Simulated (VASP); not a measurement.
# RbSr4O2 (P6/mmm) in VASP: single point with PBE

Aim: the single point of RbSr4O2 with PBE.

Everything below comes from runs of VASP 6.6.1. Logs are shortened: lines on timing, memory, paths and dates and some standing lists are left out, and cuts for length are marked.

### Step 1. The cell of the first run

The structure is hexagonal, space group P6/mmm (No. 191). Conventional cell: a = 6.945 Å, b = 6.945 Å, c = 7.526 Å, α = 90.00°, β = 90.00°, γ = 120.00°. Rb (site symmetry 6/mmm) has 2 O at 3.08 Å and 6 Sr at 4.01 Å within 4.1 Å. Sr (site symmetry -6m2) has 5 Sr at 3.76 to 4.01 Å and 6 O at 4.07 Å within 4.9 Å. Sr (site symmetry -6m2) has 5 Sr at 3.76 to 4.01 Å and 3 Rb at 4.01 Å and 6 O at 5.06 Å within 5.1 Å. Within 1.8 Å of O (site symmetry 6mm) lie 1 O at 1.36 Å.

The cell was generated, and may not be a known phase.

### Step 2. Single point, PBE

File INCAR:

```
SYSTEM = RbSr4O2
PREC = Accurate
ENCUT = 520
EDIFF = 1E-6
ISMEAR = 0
SIGMA = 0.1
LREAL = .False.
LASPH = .True.
NELM = 100
ALGO = Normal
ISIF = 2
LWAVE = .False.
LCHARG = .False.
GGA = PE
NBANDS = 40
```

File KPOINTS:

```
Automatic mesh
0
Gamma
  6 6 6
  0 0 0
```

File POSCAR:

```
RbSr4O2
1.0
    6.9450626918      0.0000000000      0.0000000000
   -3.4725313459      6.0146007220      0.0000000000
    0.0000000000      0.0000000000      7.5256027121
Rb Sr O
1 4 2
Direct
    0.0000000000      0.0000000000      0.5000000000
    0.3333333333      0.6666666667      0.0000000000
    0.6666666667      0.3333333333      0.0000000000
    0.3333333333      0.6666666667      0.5000000000
    0.6666666667      0.3333333333      0.5000000000
    0.0000000000      0.0000000000      0.9094720550
    0.0000000000      0.0000000000      0.0905279450
```

Potentials or basis: VASP PAW PBE potentials, release 64 (Rb_sv, Sr_sv, O).

On the command line:

```console
$ cat potpaw_PBE.64/Rb_sv/POTCAR potpaw_PBE.64/Sr_sv/POTCAR potpaw_PBE.64/O/POTCAR > POTCAR
$ mpirun -np 1 vasp_std > vasp.out
```

OUTCAR:

```text
SYSTEM = RbSr4O2
   PREC = Accurate
   ENCUT = 520
   EDIFF = 1E-6
   ISMEAR = 0
   LREAL = .False.
   LASPH = .True.
   NELM = 100
   ISIF = 2
   GGA = PE

 ion  position               nearest neighbor table
   1  0.000  0.000  0.500-   6 3.08   7 3.08   4 4.01   5 4.01   5 4.01   4 4.01   5 4.01   4 4.01

   2  0.333  0.667  0.000-   4 3.76   4 3.76   3 4.01   3 4.01   3 4.01
   3  0.667  0.333  0.000-   5 3.76   5 3.76   2 4.01   2 4.01   2 4.01
   4  0.333  0.667  0.500-   2 3.76   2 3.76   1 4.01   5 4.01   5 4.01   1 4.01   1 4.01   5 4.01

   5  0.667  0.333  0.500-   3 3.76   3 3.76   4 4.01   1 4.01   4 4.01   1 4.01   1 4.01   4 4.01

   6  0.000  0.000  0.909-   7 1.36   1 3.08
   7  0.000  0.000  0.091-   6 1.36   1 3.08

  LATTYP: Found a hexagonal cell.
 ALAT       =     6.9450626918
 C/A-ratio  =     1.0835903211

  Lattice vectors:

 A1 = (   6.9450626918,   0.0000000000,   0.0000000000)
 A2 = (  -3.4725313459,   6.0146007220,   0.0000000000)
 A3 = (   0.0000000000,   0.0000000000,   7.5256027121)

Analysis of symmetry for initial positions (statically):
=====================================================================
 Subroutine PRICEL returns:
 Original cell was already a primitive cell.

 Routine SETGRP: Setting up the symmetry group for a
 hexagonal supercell.

 Subroutine GETGRP returns: Found 24 space group operations
 (whereof 24 operations were pure point group operations)
 out of a pool of 24 trial point group operations.

The static configuration has the point symmetry D_6h.

Analysis of symmetry for dynamics (positions and initial velocities):
=====================================================================
 Subroutine PRICEL returns:
 Original cell was already a primitive cell.

 Routine SETGRP: Setting up the symmetry group for a
 hexagonal supercell.

 Subroutine GETGRP returns: Found 24 space group operations
 (whereof 24 operations were pure point group operations)
 out of a pool of 24 trial point group operations.

The dynamic configuration has the point symmetry D_6h.

 Subroutine INISYM returns: Found 24 space group operations
 (whereof 24 operations are pure point group operations),
 and found     1 'primitive' translations

----------------------------------------------------------------------------------------

                                     Primitive cell

  volume of cell :     314.3578

  direct lattice vectors                    reciprocal lattice vectors
     6.945062692  0.000000000  0.000000000     0.143987181  0.083131038  0.000000000
    -3.472531346  6.014600722  0.000000000     0.000000000  0.166262076  0.000000000
     0.000000000  0.000000000  7.525602712     0.000000000  0.000000000  0.132879722

  length of vectors
     6.945062692  6.945062692  7.525602712     0.166262076  0.166262076  0.132879722

  position of ions in fractional coordinates (direct lattice)
     0.000000000  0.000000000  0.500000000
     0.333333333  0.666666667  0.000000000
     0.666666667  0.333333333  0.000000000
     0.333333333  0.666666667  0.500000000
     0.666666667  0.333333333  0.500000000
     0.000000000  0.000000000  0.909472055
     0.000000000  0.000000000  0.090527945

  ion indices of the primitive-cell ions
   primitive index   ion index
                 1           1
                 2           2
                 3           3
                 4           4
                 5           5
                 6           6
                 7           7

----------------------------------------------------------------------------------------

 KPOINTS: Automatic mesh

Automatic generation of k-mesh.
 Grid dimensions read from file:
 generate k-points for:    6    6    6

 Generating k-lattice:

  Cartesian coordinates                     Fractional coordinates (reciprocal lattice)
     0.023997864  0.013855173  0.000000000     0.166666667  0.000000000  0.000000000
     0.000000000  0.027710346  0.000000000     0.000000000  0.166666667  0.000000000
     0.000000000  0.000000000  0.022146620     0.000000000  0.000000000  0.166666667

  Length of vectors
     0.027710346  0.027710346  0.022146620

  Shift w.r.t. Gamma in fractional coordinates (k-lattice)
     0.000000000  0.000000000  0.000000000

 Subroutine IBZKPT returns following result:
 ===========================================

 Found     28 irreducible k-points:

 Following reciprocal coordinates:
            Coordinates               Weight
  0.000000  0.000000  0.000000      1.000000
  0.166667  0.000000  0.000000      6.000000
  0.333333  0.000000  0.000000      6.000000
  0.500000  0.000000  0.000000      3.000000
  0.166667  0.166667  0.000000      6.000000
  0.333333  0.166667  0.000000     12.000000
[... 16 lines left out ...]
  0.166667  0.000000  0.500000      6.000000
  0.333333  0.000000  0.500000      6.000000
 [... further k-points ...]
   k-points           NKPTS =     28   k-points in BZ     NKDIM =     28   number of bands    NBANDS=     40
   number of dos      NEDOS =    301   number of ions     NIONS =      7
   total plane-waves  NPLWV = 163296
   dimension x,y,z NGX =    54 NGY =   54 NGZ =   56
   dimension x,y,z NGXF=   108 NGYF=  108 NGZF=  112
   ions per type =               1   4   2
   NGX,Y,Z   is equivalent  to a cutoff of  12.93, 12.93, 12.37 a.u.
   NGXF,Y,Z  is equivalent  to a cutoff of  25.85, 25.85, 24.74 a.u.
 SYSTEM =  RbSr4O2
   PREC   = accura    normal or accurate (medium, high low for compatibility)
   ISTART =      0    job   : 0-new  1-cont  2-samecut
   ICHARG =      2    charge: 1-file 2-atom 10-const
   ISPIN  =      1    spin polarized calculation?
   LNONCOLLINEAR =      F non collinear calculations
   LSORBIT =      F    spin-orbit coupling
   LASPH  =      T    aspherical Exc in radial PAW
   ENCUT  =  520.0 eV  38.22 Ry    6.18 a.u.  12.91 12.91 13.99*2*pi/ulx,y,z
   NELM   =    100;   NELMIN=  2; NELMDL= -5     # of ELM steps
   EDIFF  = 0.1E-05   stopping-criterion for ELM
   LREAL  =      F    real-space projection
   EDIFFG = 0.1E-04   stopping-criterion for IOM
   NSW    =      0    number of steps for IOM
   IBRION =     -1    ionic relax: 0-MD 1-quasi-New 2-CG
   NFREE  =      0    steps in history (QN), initial steepest desc. (CG)
   ISIF   =      2    stress and relaxation
   ISYM   =      2    0-nonsym 1-usesym 2-fastsym
   POTIM  = 0.5000    time-step for ionic-motion
   TEBEG  =    0.0;   TEEND  =   0.0 temperature during run
   PSTRESS=    0.0 pullay stress
   NELECT =      61.0000    total number of electrons
   NUPDOWN=      -1.0000    fix difference up-down
   EMIN   =  10.00;   EMAX   =-10.00  energy-range for DOS
   EFERMI =   0.00;   METHOD = LEGACY
   ISMEAR =     0;   SIGMA  =   0.10  broadening in eV -4-tet -1-fermi 0-gaus
   EFERMI_NEDOS =   21; number of points for ismear=-14 and -15
   IALGO  =     38    algorithm
   IMIX   =      4    mixing-type and parameters
     AMIX     =   0.40;   BMIX     =  1.00
     AMIX_MAG =   1.60;   BMIX_MAG =  1.00
  volume/ion in A,a.u.               =      44.91       303.06
  Fermi-wavevector in a.u.,A,eV,Ry     =   0.947785  1.791055 12.222075  0.898297
  Thomas-Fermi vector in A             =   2.075912
   LORBIT       =      0    0 simple, 1 ext, 2 COOP (PROOUT), +10 PAW based schemes
   GGA     = PE    functional components
   LHFCALC =     F    Hartree Fock is set to
   AEXX    =    0.0000 exact exchange contribution
   IVDW    =     0    specifies the selected vdW correction
   LEPSILON=     F    determine dielectric tensor
   LRPA    =     F    only Hartree local field effects (RPA)
 non-spin polarized calculation
 Gauss-broadening in eV      SIGMA  =   0.10
  energy-cutoff  :      520.00
  volume of cell :      314.36
 maximum number of plane-waves:      8505
 NGX is ok and might be reduce to    54

 number of electron      60.9999993 magnetization

 Free energy of the ion-electron system (eV)
  ---------------------------------------------------
  ext. energy  EPLUGINS =         0.00000000
  ---------------------------------------------------
  free energy    TOTEN  =       -16.27902189 eV

  energy without entropy =      -16.24210667  energy(sigma->0) =      -16.26056428

 E-fermi :   1.2174     XC(G=0):  -7.1360

 val. band max:        1.2157925596   @ k =   0.3333   0.0000   0.0000
 cond. band min:       1.2252805955   @ k =   0.1667   0.1667   0.0000
 fundamental gap:      0.0094880359
 Fermi energy:         1.2174006848

 k-point     1 :       0.0000    0.0000    0.0000
  band No.  band energies     occupation
      1     -35.9754      2.00000
      2     -35.9598      2.00000
      3     -35.8042      2.00000
      4     -35.7880      2.00000
      5     -26.8073      2.00000
      6     -21.6308      2.00000
[... 32 lines left out ...]
     39       2.9429      0.00000
     40       2.9429      0.00000

 k-point     2 :       0.1667    0.0000    0.0000
  band No.  band energies     occupation
      1     -35.9745      2.00000
      2     -35.9608      2.00000
      3     -35.8032      2.00000
      4     -35.7890      2.00000
      5     -26.8073      2.00000
      6     -21.6309      2.00000
[... 32 lines left out ...]
     39       2.8964      0.00000
     40       3.0627      0.00000

 k-point     3 :       0.3333    0.0000    0.0000
  band No.  band energies     occupation
      1     -35.9721      2.00000
      2     -35.9631      2.00000
      3     -35.8008      2.00000
      4     -35.7915      2.00000
      5     -26.8074      2.00000
      6     -21.6310      2.00000
[... 853 lines left out ...]
  band No.  band energies     occupation
      1     -35.9737      2.00000
      2     -35.9600      2.00000
      3     -35.8040      2.00000
      4     -35.7898      2.00000
      5     -26.8072      2.00000
      6     -21.6320      2.00000
[... 32 lines left out ...]
     39       2.7839      0.00000
     40       2.8265      0.00000

 k-point    24 :       0.3333    0.0000    0.5000
  band No.  band energies     occupation
      1     -35.9713      2.00000
      2     -35.9624      2.00000
      3     -35.8016      2.00000
      4     -35.7923      2.00000
      5     -26.8073      2.00000
      6     -21.6321      2.00000
[... 32 lines left out ...]
     39       2.8019      0.00000
     40       2.9587      0.00000

 [... further k-points ...]

------------------------ aborting loop because EDIFF is reached ----------------------------------------

  FORCE on cell =-STRESS in cart. coord.  units (eV):
  Direction    XX          YY          ZZ          XY          YZ          ZX
  --------------------------------------------------------------------------------------
  -------------------------------------------------------------------------------------
  Total       -0.0103154     -0.0103154      0.4855145      0.0000000      0.0000000     -0.0000000
  in kB       -0.0525739     -0.0525739      2.4745061      0.0000000      0.0000000     -0.0000000
  external PRESSURE =       0.7897861 kB  Pullay stress =       0.0000000 kB

 VOLUME and BASIS-vectors are now :
 -----------------------------------------------------------------------------
  energy-cutoff  :      520.00
  volume of cell :      314.36
      direct lattice vectors                 reciprocal lattice vectors
     6.945062692  0.000000000  0.000000000     0.143987181  0.083131038  0.000000000
    -3.472531346  6.014600722  0.000000000     0.000000000  0.166262076  0.000000000
     0.000000000  0.000000000  7.525602712     0.000000000  0.000000000  0.132879722

 POSITION                                       TOTAL-FORCE (eV/Angst)
 -----------------------------------------------------------------------------------
      0.00000      0.00000      3.76280         0.000000     -0.000000      0.000000
     -0.00000      4.00973      0.00000        -0.000000     -0.000000     -0.000000
      3.47253      2.00487      0.00000         0.000000     -0.000000      0.000000
     -0.00000      4.00973      3.76280         0.000000     -0.000000      0.000000
      3.47253      2.00487      3.76280        -0.000000     -0.000000     -0.000000
      0.00000      0.00000      6.84433         0.000000      0.000000     -0.370544
      0.00000      0.00000      0.68128        -0.000000     -0.000000      0.370544
 -----------------------------------------------------------------------------------
    total drift:                               -0.000000      0.000000      0.000000

  FREE ENERGIE OF THE ION-ELECTRON SYSTEM (eV)
  ---------------------------------------------------
  free  energy   TOTEN  =       -16.2790218898 eV

  energy  without entropy=      -16.2421066718  energy(sigma->0) =      -16.26056428
```

Wall time 8.4 min (1 thread of Intel Xeon Platinum 8259CL at 2.50GHz (Skylake/Cascade Lake), shared host); peak memory 0.6 GiB.

Results:

* Free energy: -16.2790 eV
* Pressure: 0.1 GPa
* Largest force: 0.371 eV/Å
* Band gap on the k mesh: zero (an odd number of electrons rules out a gap without spin polarisation)

Forces on the atoms (eV/Å):
```
Rb   0.000  0.000  0.000
Sr   0.000  0.000  0.000
Sr   0.000  0.000  0.000
Sr   0.000  0.000  0.000
Sr   0.000  0.000  0.000
O    0.000  0.000 -0.371
O    0.000  0.000  0.371
```
